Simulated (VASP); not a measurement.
# Zn3S4 (P31m) in VASP: single point with PBE

Aim: the single point of Zn3S4 with PBE.

Everything below comes from runs of VASP 6.6.1. Logs are shortened: lines on timing, memory, paths and dates and some standing lists are left out, and cuts for length are marked.

### Step 1. The cell of the first run

Symmetry: P31m, No. 157, trigonal system. The conventional cell has a = 6.531 Å, b = 6.531 Å, c = 4.640 Å, α = 90.00°, β = 90.00°, γ = 120.00°. Within 3.0 Å of Zn (site symmetry m) lie 4 S at 2.30 to 2.41 Å. S (site symmetry m) has 3 Zn at 2.30 to 2.35 Å within 3.0 Å. Within 3.3 Å of S (site symmetry 3m) lie 3 Zn at 2.41 Å and 3 S at 3.26 Å.

The cell was generated, and may not be a known phase.

### Step 2. Single point, PBE

INCAR reads:

```
PREC = Accurate
ENCUT = 500
EDIFF = 1E-6
ISMEAR = 0
SIGMA = 0.2
LREAL = F
LASPH = T
NELM = 120
ALGO = Normal
ISIF = 2
LWAVE = F
LCHARG = F
GGA = PE
NBANDS = 39
GGA_COMPAT = F
```

KPOINTS reads:

```
Automatic mesh
0
Gamma
  3 3 3
```

POSCAR reads:

```
Zn3S4
1.0
    6.5309934007      0.0000000032      0.0000000000
   -3.2654967031      5.6560061954      0.0000000000
    0.0000000000      0.0000000000      4.6403356732
Zn S
3 4
Direct
    0.7012965469      0.0000000000      0.5115139657
    0.0000000000      0.7012965469      0.5115139657
    0.2987034531      0.2987034531      0.5115139657
    0.3700624286      0.0000000000      0.3438608811
    0.0000000000      0.3700624286      0.3438608811
    0.6299375714      0.6299375714      0.3438608811
    0.0000000000      0.0000000000      0.8155861196
```

Potentials or basis: VASP PAW PBE potentials, release 64 (Zn, S).

Run with:

```console
$ cat potpaw_PBE.64/Zn/POTCAR potpaw_PBE.64/S/POTCAR > POTCAR
$ mpirun -np 1 vasp_std > vasp.out
```

OUTCAR:

```text
PREC = Accurate
   ENCUT = 500
   EDIFF = 1E-6
   ISMEAR = 0
   LREAL = F
   LASPH = T
   NELM = 120
   ISIF = 2
   GGA = PE

 ion  position               nearest neighbor table
   1  0.701  0.000  0.512-   4 2.30   6 2.35   5 2.35   7 2.41
   2  0.000  0.701  0.512-   5 2.30   6 2.35   4 2.35   7 2.41
   3  0.299  0.299  0.512-   6 2.30   5 2.35   4 2.35   7 2.41
   4  0.370  0.000  0.344-   1 2.30   3 2.35   2 2.35
   5  0.000  0.370  0.344-   2 2.30   3 2.35   1 2.35
   6  0.630  0.630  0.344-   3 2.30   2 2.35   1 2.35
   7  0.000  0.000  0.816-   1 2.41   2 2.41   3 2.41

  LATTYP: Found a hexagonal cell.
 ALAT       =     6.5309934007
 C/A-ratio  =     0.7105099314

  Lattice vectors:

 A1 = (   6.5309934007,   0.0000000032,   0.0000000000)
 A2 = (  -3.2654967031,   5.6560061954,   0.0000000000)
 A3 = (   0.0000000000,   0.0000000000,   4.6403356732)

Analysis of symmetry for initial positions (statically):
=====================================================================
 Subroutine PRICEL returns:
 Original cell was already a primitive cell.

 Routine SETGRP: Setting up the symmetry group for a
 hexagonal supercell.

 Subroutine GETGRP returns: Found  6 space group operations
 (whereof  6 operations were pure point group operations)
 out of a pool of 24 trial point group operations.

The static configuration has the point symmetry C_3v.

Analysis of symmetry for dynamics (positions and initial velocities):
=====================================================================
 Subroutine PRICEL returns:
 Original cell was already a primitive cell.

 Routine SETGRP: Setting up the symmetry group for a
 hexagonal supercell.

 Subroutine GETGRP returns: Found  6 space group operations
 (whereof  6 operations were pure point group operations)
 out of a pool of 24 trial point group operations.

The dynamic configuration has the point symmetry C_3v.

 Subroutine INISYM returns: Found  6 space group operations
 (whereof  6 operations are pure point group operations),
 and found     1 'primitive' translations

----------------------------------------------------------------------------------------

                                     Primitive cell

  volume of cell :     171.4109

  direct lattice vectors                    reciprocal lattice vectors
     6.530993401  0.000000003  0.000000000     0.153116063  0.088401601  0.000000000
    -3.265496703  5.656006195  0.000000000    -0.000000000  0.176803201  0.000000000
     0.000000000  0.000000000  4.640335673     0.000000000  0.000000000  0.215501651

  length of vectors
     6.530993401  6.530993401  4.640335673     0.176803201  0.176803201  0.215501651

  position of ions in fractional coordinates (direct lattice)
     0.701296547  1.000000000  0.511513966
     0.000000000  0.701296547  0.511513966
     0.298703453  0.298703453  0.511513966
     0.370062429  1.000000000  0.343860881
     0.000000000  0.370062429  0.343860881
     0.629937571  0.629937571  0.343860881
     0.000000000  0.000000000  0.815586120

  ion indices of the primitive-cell ions
   primitive index   ion index
                 1           1
                 2           2
                 3           3
                 4           4
                 5           5
                 6           6
                 7           7

----------------------------------------------------------------------------------------

 KPOINTS: Automatic mesh

Automatic generation of k-mesh.
 Grid dimensions read from file:
 generate k-points for:    3    3    3

 Generating k-lattice:

  Cartesian coordinates                     Fractional coordinates (reciprocal lattice)
     0.051038688  0.029467200  0.000000000     0.333333333  0.000000000  0.000000000
    -0.000000000  0.058934400  0.000000000    -0.000000000  0.333333333  0.000000000
     0.000000000  0.000000000  0.071833884     0.000000000  0.000000000  0.333333333

  Length of vectors
     0.058934400  0.058934400  0.071833884

  Shift w.r.t. Gamma in fractional coordinates (k-lattice)
     0.000000000  0.000000000  0.000000000

 Subroutine IBZKPT returns following result:
 ===========================================

 Found      7 irreducible k-points:

 Following reciprocal coordinates:
            Coordinates               Weight
  0.000000  0.000000  0.000000      1.000000
  0.333333  0.000000  0.000000      6.000000
  0.333333  0.333333  0.000000      2.000000
  0.000000  0.000000  0.333333      2.000000
  0.333333  0.000000  0.333333     12.000000
  0.333333  0.333333  0.333333      2.000000
 -0.333333 -0.333333  0.333333      2.000000
   k-points           NKPTS =      7   k-points in BZ     NKDIM =      7   number of bands    NBANDS=     39
   number of dos      NEDOS =    301   number of ions     NIONS =      7
   total plane-waves  NPLWV =  82944
   dimension x,y,z NGX =    48 NGY =   48 NGZ =   36
   dimension x,y,z NGXF=    96 NGYF=   96 NGZF=   72
   ions per type =               3   4
   NGX,Y,Z   is equivalent  to a cutoff of  12.22, 12.22, 12.90 a.u.
   NGXF,Y,Z  is equivalent  to a cutoff of  24.44, 24.44, 25.79 a.u.
 SYSTEM =  unknown system
   PREC   = accura    normal or accurate (medium, high low for compatibility)
   ISTART =      0    job   : 0-new  1-cont  2-samecut
   ICHARG =      2    charge: 1-file 2-atom 10-const
   ISPIN  =      1    spin polarized calculation?
   LNONCOLLINEAR =      F non collinear calculations
   LSORBIT =      F    spin-orbit coupling
   LASPH  =      T    aspherical Exc in radial PAW
   ENCUT  =  500.0 eV  36.75 Ry    6.06 a.u.  11.91 11.91  8.46*2*pi/ulx,y,z
   NELM   =    120;   NELMIN=  2; NELMDL= -5     # of ELM steps
   EDIFF  = 0.1E-05   stopping-criterion for ELM
   LREAL  =      F    real-space projection
   EDIFFG = 0.1E-04   stopping-criterion for IOM
   NSW    =      0    number of steps for IOM
   IBRION =     -1    ionic relax: 0-MD 1-quasi-New 2-CG
   NFREE  =      0    steps in history (QN), initial steepest desc. (CG)
   ISIF   =      2    stress and relaxation
   ISYM   =      2    0-nonsym 1-usesym 2-fastsym
   POTIM  = 0.5000    time-step for ionic-motion
   TEBEG  =    0.0;   TEEND  =   0.0 temperature during run
   PSTRESS=    0.0 pullay stress
   NELECT =      60.0000    total number of electrons
   NUPDOWN=      -1.0000    fix difference up-down
   EMIN   =  10.00;   EMAX   =-10.00  energy-range for DOS
   EFERMI =   0.00;   METHOD = LEGACY
   ISMEAR =     0;   SIGMA  =   0.20  broadening in eV -4-tet -1-fermi 0-gaus
   EFERMI_NEDOS =   21; number of points for ismear=-14 and -15
   IALGO  =     38    algorithm
   IMIX   =      4    mixing-type and parameters
     AMIX     =   0.40;   BMIX     =  1.00
     AMIX_MAG =   1.60;   BMIX_MAG =  1.00
  volume/ion in A,a.u.               =      24.49       165.25
  Fermi-wavevector in a.u.,A,eV,Ry     =   1.153752  2.180275 18.111304  1.331143
  Thomas-Fermi vector in A             =   2.290393
   LORBIT       =      0    0 simple, 1 ext, 2 COOP (PROOUT), +10 PAW based schemes
   GGA     = PE    functional components
   LHFCALC =     F    Hartree Fock is set to
   AEXX    =    0.0000 exact exchange contribution
   IVDW    =     0    specifies the selected vdW correction
   LEPSILON=     F    determine dielectric tensor
   LRPA    =     F    only Hartree local field effects (RPA)
 non-spin polarized calculation
 Gauss-broadening in eV      SIGMA  =   0.20
  energy-cutoff  :      500.00
  volume of cell :      171.41
 maximum number of plane-waves:      4386
   NGX = 23   NGY = 23   NGZ = 17

 number of electron      59.9999990 magnetization

 Free energy of the ion-electron system (eV)
  ---------------------------------------------------
  ext. energy  EPLUGINS =         0.00000000
  ---------------------------------------------------
  free energy    TOTEN  =       -21.17208705 eV

  energy without entropy =      -21.02019698  energy(sigma->0) =      -21.09614201

 E-fermi :   0.7562     XC(G=0):  -8.4828

 val. band max:        0.7265214995   @ k =   0.0000   0.0000   0.3333
 cond. band min:       0.7899893795   @ k =   0.0000   0.0000   0.3333
 fundamental gap:      0.0634678800
 Fermi energy:         0.7562093814

 k-point     1 :       0.0000    0.0000    0.0000
  band No.  band energies     occupation
      1     -12.2382      2.00000
      2     -10.8641      2.00000
      3     -10.8641      2.00000
      4     -10.6896      2.00000
      5      -5.8883      2.00000
      6      -5.8883      2.00000
[... 31 lines left out ...]
     38       8.1733      0.00000
     39       8.4194      0.00000

 k-point     2 :       0.3333    0.0000    0.0000
  band No.  band energies     occupation
      1     -12.0069      2.00000
      2     -11.2081      2.00000
      3     -10.9699      2.00000
      4     -10.5965      2.00000
      5      -5.8696      2.00000
      6      -5.7888      2.00000
[... 31 lines left out ...]
     38       7.6609      0.00000
     39       7.9546      0.00000

 k-point     3 :       0.3333    0.3333    0.0000
  band No.  band energies     occupation
      1     -11.8103      2.00000
      2     -11.2524      2.00000
      3     -11.2524      2.00000
      4     -10.5291      2.00000
      5      -5.8197      2.00000
      6      -5.8197      2.00000
[... 31 lines left out ...]
     38       8.0218      0.00000
     39       8.0218      0.00000

 k-point     4 :       0.0000    0.0000    0.3333
  band No.  band energies     occupation
      1     -12.0230      2.00000
      2     -10.9178      2.00000
      3     -10.8336      2.00000
      4     -10.8336      2.00000
      5      -5.8713      2.00000
      6      -5.8713      2.00000
[... 31 lines left out ...]
     38       7.0605      0.00000
     39       9.0517      0.00000

 k-point     5 :       0.3333    0.0000    0.3333
  band No.  band energies     occupation
      1     -11.7940      2.00000
      2     -11.1712      2.00000
      3     -10.9375      2.00000
      4     -10.7954      2.00000
      5      -5.8545      2.00000
      6      -5.8391      2.00000
[... 31 lines left out ...]
     38       7.9410      0.00000
     39       8.0425      0.00000

 k-point     6 :       0.3333    0.3333    0.3333
  band No.  band energies     occupation
      1     -11.5595      2.00000
      2     -11.2120      2.00000
      3     -11.2120      2.00000
      4     -10.7776      2.00000
      5      -5.8179      2.00000
      6      -5.8179      2.00000
[... 31 lines left out ...]
     38       8.5980      0.00000
     39       8.5980      0.00000

 k-point     7 :      -0.3333   -0.3333    0.3333
  band No.  band energies     occupation
      1     -11.6038      2.00000
      2     -11.2109      2.00000
      3     -11.2109      2.00000
      4     -10.7056      2.00000
      5      -5.8313      2.00000
      6      -5.8313      2.00000
[... 31 lines left out ...]
     38       8.5400      0.00000
     39       8.5400      0.00000

------------------------ aborting loop because EDIFF is reached ----------------------------------------

  FORCE on cell =-STRESS in cart. coord.  units (eV):
  Direction    XX          YY          ZZ          XY          YZ          ZX
  --------------------------------------------------------------------------------------
  -------------------------------------------------------------------------------------
  Total        0.0205734      0.0205734     -0.0759931      0.0000000     -0.0000000      0.0000000
  in kB        0.1922999      0.1922999     -0.7103069      0.0000000     -0.0000000      0.0000000
  external PRESSURE =      -0.1085690 kB  Pullay stress =       0.0000000 kB

 VOLUME and BASIS-vectors are now :
 -----------------------------------------------------------------------------
  energy-cutoff  :      500.00
  volume of cell :      171.41
      direct lattice vectors                 reciprocal lattice vectors
     6.530993401  0.000000003  0.000000000     0.153116063  0.088401601  0.000000000
    -3.265496703  5.656006195  0.000000000    -0.000000000  0.176803201  0.000000000
     0.000000000  0.000000000  4.640335673     0.000000000  0.000000000  0.215501651

 POSITION                                       TOTAL-FORCE (eV/Angst)
 -----------------------------------------------------------------------------------
      4.58016      0.00000      2.37360         0.022871      0.000000     -0.015684
     -2.29008      3.96654      2.37360        -0.011435      0.019806     -0.015684
      0.97542      1.68947      2.37360        -0.011435     -0.019806     -0.015684
      2.41688      0.00000      1.59563         0.051855      0.000000      0.023239
     -1.20844      2.09308      1.59563        -0.025927      0.044908      0.023239
      2.05706      3.56293      1.59563        -0.025927     -0.044908      0.023239
      0.00000      0.00000      3.78459         0.000000      0.000000     -0.022665
 -----------------------------------------------------------------------------------
    total drift:                               -0.000001     -0.000002     -0.003488

  FREE ENERGIE OF THE ION-ELECTRON SYSTEM (eV)
  ---------------------------------------------------
  free  energy   TOTEN  =       -21.1720870461 eV

  energy  without entropy=      -21.0201969760  energy(sigma->0) =      -21.09614201
```

It took 43 s on 1 thread of Intel Xeon 8481C, shared host; peak memory 0.28 GiB.

Results:

```
Free energy            : -21.1721 eV
Pressure               : 0.0 GPa
Largest force          : 0.057 eV/Å
Band gap on the k mesh : zero (bands 30 and 31 overlap by 0.21 eV)
```

Forces on the atoms (eV/Å):
```
Zn   0.023  0.000 -0.016
Zn  -0.011  0.020 -0.016
Zn  -0.011 -0.020 -0.016
S    0.052  0.000  0.023
S   -0.026  0.045  0.023
S   -0.026 -0.045  0.023
S    0.000  0.000 -0.023
```

Stress tensor (GPa, compression positive):
```
 0.02  0.00  0.00
 0.00  0.02  0.00
 0.00  0.00 -0.07
```

Levels at points of the mesh, in eV from the Fermi level:
```
           k point  band 26  band 27  band 28  band 29  band 30  band 31  band 32  band 33  band 34  band 35
(0.00, 0.00, 0.00)    -1.35    -0.75    -0.75    -0.12    -0.12    -0.09     2.59     4.25     4.37     4.37
```

Caveat: the k points lie up to 0.45 Å⁻¹ apart; semilocal functionals underestimate gaps, and a narrow one can read as zero.

The gap in the log of VASP goes by the Fermi energy; the results here count the filled bands.